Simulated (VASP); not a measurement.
Runs of VASP 6.6.1 on SiC. The structure is that of space group F-43m (No. 216), or close to it. The cells are those of the table. 

| task | cell | k mesh | gap on the mesh (eV) | pressure (GPa) |
| --- | --- | --- | --- | --- |
| single point | a = 2.870 Å, angles 60.0°, 2 atoms | 16 × 16 × 16 | (d) | 74.6 |
| single point | a = 3.097 Å, angles 60.0°, 2 atoms | 16 × 16 × 16 | (a) | -0.2 |
| single point | a = 2.982 Å, angles 60.0°, 2 atoms | 16 × 16 × 16 | (b) | (c) |
| single point | a = 2.783 Å, angles 60.0°, 2 atoms | 10 × 10 × 10 | 1.02 | 124.5 |
| relaxation of cell and atoms | relaxed to 125 GPa from a = 2.783 Å, angles 60.0°, 2 atoms | 12 × 12 × 12 | 1.01 | 125.0 |
| single point | a = 2.639 Å, angles 60.0°, 2 atoms | 16 × 16 × 16 | 0.78 | 249.4 |

Alike in all rows: level PBE; potentials or basis VASP PAW PBE potentials, release 64 (Si, C); no spin polarisation; cutoff (eV) 600; smearing gaussian 0.02 eV.

Estimate the missing entries.

(a) 1.37; (b) 1.26; (c) 29.7; (d) 1.13.

Caveats: the cell stands under pressure (at least some runs); the cell is relaxed towards a set pressure, so the run minimises the enthalpy, not the energy (at least some runs); semilocal functionals underestimate gaps, and a narrow one can read as zero (at least some runs).

A k mesh can miss the band edges.

Wall times with 2 atoms in the input: PBE cell relaxation, 21 s; PBE single point (5 runs), 7.1 to 46 s each. They ran on one MPI rank of Intel Xeon (Emerald Rapids) or Intel Xeon 8481C. Launch command: `mpirun -np 1 vasp_std > vasp.out`. Each time covers all that its run computed. The hosts were shared with other jobs, which can slow a run.
